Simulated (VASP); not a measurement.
# Li4In (C2/m) in VASP: relaxation of cell and atoms with PBE

Aim: the relaxation of cell and atoms of Li4In with PBE.

Everything below comes from runs of VASP 6.6.1. Logs are shortened: lines on timing, memory, paths and dates and some standing lists are left out, and cuts for length are marked.

### 1 The cell of the first run

It takes space group C2/m (No. 12, monoclinic). Conventional cell: a = 8.221 Å, b = 4.719 Å, c = 5.502 Å, α = 90.00°, β = 120.20°, γ = 90.00°. Li (site symmetry m) has 10 Li at 2.74 to 3.41 Å and 4 In at 2.92 to 3.31 Å within 3.6 Å. Li (site symmetry m) has 11 Li at 2.74 to 3.41 Å and 3 In at 2.88 Å within 3.6 Å. Within 3.8 Å of In (site symmetry 2/m) lie 14 Li at 2.88 to 3.31 Å.

### 2 Relaxation of cell and atoms, PBE

File INCAR:

```
PREC = Accurate
ENCUT = 600
EDIFF = 1E-7
ISMEAR = -1
SIGMA = 0.15
LREAL = False
LASPH = True
NELM = 100
ALGO = Normal
ISIF = 3
LWAVE = False
LCHARG = False
GGA = PE
IBRION = 2
NSW = 80
EDIFFG = -0.001
```

File KPOINTS:

```
Automatic mesh
0
Gamma
  10 10 8
```

File POSCAR:

```
Li4In
1.0
    4.1107277978     -2.3593138490     -0.0003815700
    4.1107277978      2.3593138490     -0.0003815700
   -2.7675637367      0.0000000000      4.7553161052
Li In
4 1
Direct
    0.7946000129      0.7946000129      0.8849077968
    0.6033089203      0.6033089203      0.3096741734
    0.2053999871      0.2053999871      0.1150922032
    0.3966910797      0.3966910797      0.6903258266
    0.0000000000      0.0000000000      0.5000000000
```

Potentials or basis: VASP PAW PBE potentials, release 64 (Li_sv, In_d).

On the command line:

```bash
$ cat potpaw_PBE.64/Li_sv/POTCAR potpaw_PBE.64/In_d/POTCAR > POTCAR
$ mpirun -np 1 vasp_std > vasp.out
```

OUTCAR:

```text
PREC = Accurate
   ENCUT = 600
   EDIFF = 1E-7
   ISMEAR = -1
   LREAL = False
   LASPH = True
   NELM = 100
   ISIF = 3
   GGA = PE
   IBRION = 2
   NSW = 80
   EDIFFG = -0.001

 ion  position               nearest neighbor table
   1  0.795  0.795  0.885-   5 2.92   5 3.28   5 3.28   5 3.31
   2  0.603  0.603  0.310-   5 2.88   5 2.88   5 2.88
   3  0.205  0.205  0.115-   5 2.92   5 3.28   5 3.28   5 3.31
   4  0.397  0.397  0.690-   5 2.88   5 2.88   5 2.88
   5  0.000  0.000  0.500-   2 2.88   2 2.88   4 2.88   4 2.88   2 2.88   4 2.88   3 2.92   1 2.92
                             3 3.28   1 3.28   3 3.28   1 3.28   1 3.31   3 3.31

  LATTYP: Found a base centered monoclinic cell.
 ALAT       =     8.2214556310
 B/A-ratio  =     0.5739406633
 C/A-ratio  =     0.6692293793
 COS(beta)  =    -0.5030870921

  Lattice vectors:

 A1 = (   4.1107277978,  -2.3593138490,  -0.0003815700)
 A2 = (   4.1107277978,   2.3593138490,  -0.0003815700)
 A3 = (  -2.7675637367,   0.0000000000,   4.7553161052)

Analysis of symmetry for initial positions (statically):
=====================================================================
 Subroutine PRICEL returns:
 Original cell was already a primitive cell.

 Routine SETGRP: Setting up the symmetry group for a
 base centered monoclinic supercell.

 Subroutine GETGRP returns: Found  4 space group operations
 (whereof  4 operations were pure point group operations)
 out of a pool of  4 trial point group operations.

The static configuration has the point symmetry C_2h.

Analysis of symmetry for dynamics (positions and initial velocities):
=====================================================================
 Subroutine PRICEL returns:
 Original cell was already a primitive cell.

 Routine SETGRP: Setting up the symmetry group for a
 base centered monoclinic supercell.

 Subroutine GETGRP returns: Found  4 space group operations
 (whereof  4 operations were pure point group operations)
 out of a pool of  4 trial point group operations.

The dynamic configuration has the point symmetry C_2h.

 Subroutine INISYM returns: Found  4 space group operations
 (whereof  4 operations are pure point group operations),
 and found     1 'primitive' translations

----------------------------------------------------------------------------------------

                                     Primitive cell

  volume of cell :      92.2339

  direct lattice vectors                    reciprocal lattice vectors
     4.110727798 -2.359313849 -0.000381570     0.121639534 -0.211926023  0.070793435
     4.110727798  2.359313849 -0.000381570     0.121639534  0.211926023  0.070793435
    -2.767563737  0.000000000  4.755316105     0.000019521  0.000000000  0.210302323

  length of vectors
     4.739667184  4.739667184  5.502039649     0.254402291  0.254402291  0.210302324

  position of ions in fractional coordinates (direct lattice)
     0.794600013  0.794600013  0.884907797
     0.603308920  0.603308920  0.309674173
     0.205399987  0.205399987  0.115092203
     0.396691080  0.396691080  0.690325827
     0.000000000  0.000000000  0.500000000

  ion indices of the primitive-cell ions
   primitive index   ion index
                 1           1
                 2           2
                 3           3
                 4           4
                 5           5

----------------------------------------------------------------------------------------

 KPOINTS: Automatic mesh

Automatic generation of k-mesh.
 Grid dimensions read from file:
 generate k-points for:   10   10    8

 Generating k-lattice:

  Cartesian coordinates                     Fractional coordinates (reciprocal lattice)
     0.012163953 -0.021192602  0.007079344     0.100000000  0.000000000 -0.000000000
     0.012163953  0.021192602  0.007079344     0.000000000  0.100000000 -0.000000000
     0.000002440  0.000000000  0.026287790     0.000000000  0.000000000  0.125000000

  Length of vectors
     0.025440229  0.025440229  0.026287791

  Shift w.r.t. Gamma in fractional coordinates (k-lattice)
     0.000000000  0.000000000  0.000000000

 Subroutine IBZKPT returns following result:
 ===========================================

 Found    227 irreducible k-points:

 Following reciprocal coordinates:
            Coordinates               Weight
  0.000000  0.000000  0.000000      1.000000
  0.100000  0.000000 -0.000000      4.000000
  0.200000  0.000000 -0.000000      4.000000
  0.300000 -0.000000  0.000000      4.000000
  0.400000  0.000000  0.000000      4.000000
  0.500000 -0.000000 -0.000000      2.000000
[... 16 lines left out ...]
  0.300000  0.300000  0.000000      2.000000
  0.400000  0.300000  0.000000      4.000000
 [... further k-points ...]
   k-points           NKPTS =    227   k-points in BZ     NKDIM =    227   number of bands    NBANDS=     16
   number of dos      NEDOS =    301   number of ions     NIONS =      5
   total plane-waves  NPLWV =  76800
   dimension x,y,z NGX =    40 NGY =   40 NGZ =   48
   dimension x,y,z NGXF=    80 NGYF=   80 NGZF=   96
   ions per type =               4   1
   NGX,Y,Z   is equivalent  to a cutoff of  14.03, 14.03, 14.50 a.u.
   NGXF,Y,Z  is equivalent  to a cutoff of  28.06, 28.06, 29.01 a.u.
 SYSTEM =  unknown system
   PREC   = accura    normal or accurate (medium, high low for compatibility)
   ISTART =      0    job   : 0-new  1-cont  2-samecut
   ICHARG =      2    charge: 1-file 2-atom 10-const
   ISPIN  =      1    spin polarized calculation?
   LNONCOLLINEAR =      F non collinear calculations
   LSORBIT =      F    spin-orbit coupling
   LASPH  =      T    aspherical Exc in radial PAW
   ENCUT  =  600.0 eV  44.10 Ry    6.64 a.u.   9.47  9.47 10.99*2*pi/ulx,y,z
   NELM   =    100;   NELMIN=  2; NELMDL= -5     # of ELM steps
   EDIFF  = 0.1E-06   stopping-criterion for ELM
   LREAL  =      F    real-space projection
   EDIFFG = -.1E-02   stopping-criterion for IOM
   NSW    =     80    number of steps for IOM
   IBRION =      2    ionic relax: 0-MD 1-quasi-New 2-CG
   NFREE  =      1    steps in history (QN), initial steepest desc. (CG)
   ISIF   =      3    stress and relaxation
   ISYM   =      2    0-nonsym 1-usesym 2-fastsym
   POTIM  = 0.5000    time-step for ionic-motion
   TEBEG  =    0.0;   TEEND  =   0.0 temperature during run
   PSTRESS=    0.0 pullay stress
   NELECT =      25.0000    total number of electrons
   NUPDOWN=      -1.0000    fix difference up-down
   EMIN   =  10.00;   EMAX   =-10.00  energy-range for DOS
   EFERMI =   0.00;   METHOD = LEGACY
   ISMEAR =    -1;   SIGMA  =   0.15  broadening in eV -4-tet -1-fermi 0-gaus
   EFERMI_NEDOS =   21; number of points for ismear=-14 and -15
   IALGO  =     38    algorithm
   IMIX   =      4    mixing-type and parameters
     AMIX     =   0.40;   BMIX     =  1.00
     AMIX_MAG =   1.60;   BMIX_MAG =  1.00
  volume/ion in A,a.u.               =      18.45       124.48
  Fermi-wavevector in a.u.,A,eV,Ry     =   1.059477  2.002121 15.272413  1.122491
  Thomas-Fermi vector in A             =   2.194823
   LORBIT       =      0    0 simple, 1 ext, 2 COOP (PROOUT), +10 PAW based schemes
   GGA     = PE    functional components
   LHFCALC =     F    Hartree Fock is set to
   AEXX    =    0.0000 exact exchange contribution
   IVDW    =     0    specifies the selected vdW correction
   LEPSILON=     F    determine dielectric tensor
   LRPA    =     F    only Hartree local field effects (RPA)
 conjugate gradient relaxation of ions
 non-spin polarized calculation
  energy-cutoff  :      600.00
  volume of cell :       92.23
 maximum number of plane-waves:      3103
 NGX is ok and might be reduce to    40

--------------------------------------- Ionic step        1  -------------------------------------------

 number of electron      24.9999997 magnetization

 Free energy of the ion-electron system (eV)
  ---------------------------------------------------
  ext. energy  EPLUGINS =         0.00000000
  ---------------------------------------------------
  free energy    TOTEN  =       -11.35289675 eV

  energy without entropy =      -11.21536043  energy(sigma->0) =      -11.28412859

------------------------ aborting loop because EDIFF is reached ----------------------------------------

  FORCE on cell =-STRESS in cart. coord.  units (eV):
  Direction    XX          YY          ZZ          XY          YZ          ZX
  --------------------------------------------------------------------------------------
  -------------------------------------------------------------------------------------
  Total       -0.0323440      0.0312772     -0.0617177      0.0000000      0.0000000      0.0060508
  in kB       -0.5618411      0.5433101     -1.0720868      0.0000000      0.0000000      0.1051073
  external PRESSURE =      -0.3635393 kB  Pullay stress =       0.0000000 kB
[... 98 lines left out ...]
  FREE ENERGIE OF THE ION-ELECTRON SYSTEM (eV)
  ---------------------------------------------------
  free  energy   TOTEN  =       -11.3530248142 eV

  energy  without entropy=      -11.2156567546  energy(sigma->0) =      -11.28434078

[... ionic steps 4 to 7 ...]

--------------------------------------- Ionic step        8  -------------------------------------------

 number of electron      24.9999996 magnetization

------------------------ aborting loop because EDIFF is reached ----------------------------------------

  FORCE on cell =-STRESS in cart. coord.  units (eV):
  Direction    XX          YY          ZZ          XY          YZ          ZX
  --------------------------------------------------------------------------------------
  -------------------------------------------------------------------------------------
  Total        0.0044756      0.0044447     -0.0016471      0.0000000      0.0000000      0.0019802
  in kB        0.0778743      0.0773369     -0.0286596      0.0000000      0.0000000      0.0344559
  external PRESSURE =       0.0421839 kB  Pullay stress =       0.0000000 kB
[... 63 lines left out ...]
  energy  without entropy=      -11.2156999110  energy(sigma->0) =      -11.28439955

--------------------------------------- Ionic step       10  -------------------------------------------

 number of electron      24.9999996 magnetization

 Free energy of the ion-electron system (eV)
  ---------------------------------------------------
  ext. energy  EPLUGINS =         0.00000000
  ---------------------------------------------------
  free energy    TOTEN  =       -11.35310186 eV

  energy without entropy =      -11.21568562  energy(sigma->0) =      -11.28439374

 E-fermi :   2.8025     XC(G=0):  -8.2996

 val. band max:        2.7956160036   @ k =  -0.1000  -0.4000   0.1250
 cond. band min:       2.8077445326   @ k =  -0.2000   0.1000   0.0000
 fundamental gap:      0.0121285290
 Fermi energy:         2.8024767766

 k-point     1 :       0.0000    0.0000    0.0000
  band No.  band energies     occupation
      1     -43.4671      2.00000
      2     -43.4512      2.00000
      3     -43.3588      2.00000
      4     -43.3518      2.00000
      5     -11.1895      2.00000
      6     -11.1895      2.00000
[... 8 lines left out ...]
     15       5.8032      0.00000
     16       5.8036      0.00000
[... 420 lines left out ...]
  band No.  band energies     occupation
      1     -43.4622      2.00000
      2     -43.4546      2.00000
      3     -43.3582      2.00000
      4     -43.3536      2.00000
      5     -11.1864      2.00000
      6     -11.1765      2.00000
[... 8 lines left out ...]
     15       5.8688      0.00000
     16       7.5567      0.00000

 [... further k-points ...]
[... 5 lines left out ...]
  --------------------------------------------------------------------------------------
  -------------------------------------------------------------------------------------
  Total       -0.0039208      0.0003587      0.0004413      0.0000000      0.0000000     -0.0007580
  in kB       -0.0682084      0.0062395      0.0076769      0.0000000      0.0000000     -0.0131862
  external PRESSURE =      -0.0180973 kB  Pullay stress =       0.0000000 kB
[... 20 lines left out ...]
  FREE ENERGIE OF THE ION-ELECTRON SYSTEM (eV)
  ---------------------------------------------------
  free  energy   TOTEN  =       -11.3531018615 eV

  energy  without entropy=      -11.2156856152  energy(sigma->0) =      -11.28439374

 reached required accuracy - stopping structural energy minimisation
```

Run time: 18 min. Hardware: 1 thread of Intel Xeon 6975P-C (Granite Rapids), shared host; peak memory 0.57 GiB.

What came out:

* Free energy: -11.3531 eV
* Relaxed volume: 18.42 Å³/atom
* Relaxed cell: a = 4.734 Å, b = 4.734 Å, c = 5.477 Å, α = 115.60°, β = 115.60°, γ = 59.99°
* Space group after relaxing (to 0.1 Å): R-3m (No. 166)
* Energy gained by relaxing: 0.0 meV/atom
* Ionic steps: 10
* Pressure after relaxing: 0.0 GPa
* Band gap on the k mesh: zero (an odd number of electrons rules out a gap without spin polarisation)

The path:
| step | energy change (eV) | largest force (eV/Å) | pressure (GPa) | volume (Å³) |
| --- | --- | --- | --- | --- |
| 1 | 0.0000 | 0.0083 | -0.04 | 92.23 |
| 2 | -0.0001 | 0.0065 | -0.02 | 92.18 |
| 3 | -0.0001 | 0.0043 | 0.02 | 92.02 |
| 4 | -0.0001 | 0.0036 | 0.01 | 92.05 |
| 5 | -0.0002 | 0.0025 | -0.01 | 92.13 |
| 6 | -0.0002 | 0.0031 | -0.02 | 92.17 |
| 7 | -0.0002 | 0.0030 | -0.01 | 92.12 |
| 8 | -0.0002 | 0.0031 | 0.00 | 92.08 |
| 9 | -0.0002 | 0.0019 | 0.00 | 92.09 |
| 10 | -0.0002 | 0.0004 | 0.00 | 92.10 |

Final structure:
```
Li In
1.0
     4.09978   -2.36650    0.01179
     4.09978    2.36650    0.01179
    -2.74613    0.00000    4.73836
Li In
4 1
Direct
  0.79475 0.79475 0.88427
  0.60333 0.60333 0.31001
  0.20525 0.20525 0.11573
  0.39667 0.39667 0.68999
  0.00000 0.00000 0.50000
```

Caveat: the cutoff is under 1.25 times the usual one of these potentials, so pressure, stress and relaxed cells hold a basis-set (Pulay) error; spin-orbit coupling is left out, which moves the levels of the heavy elements.
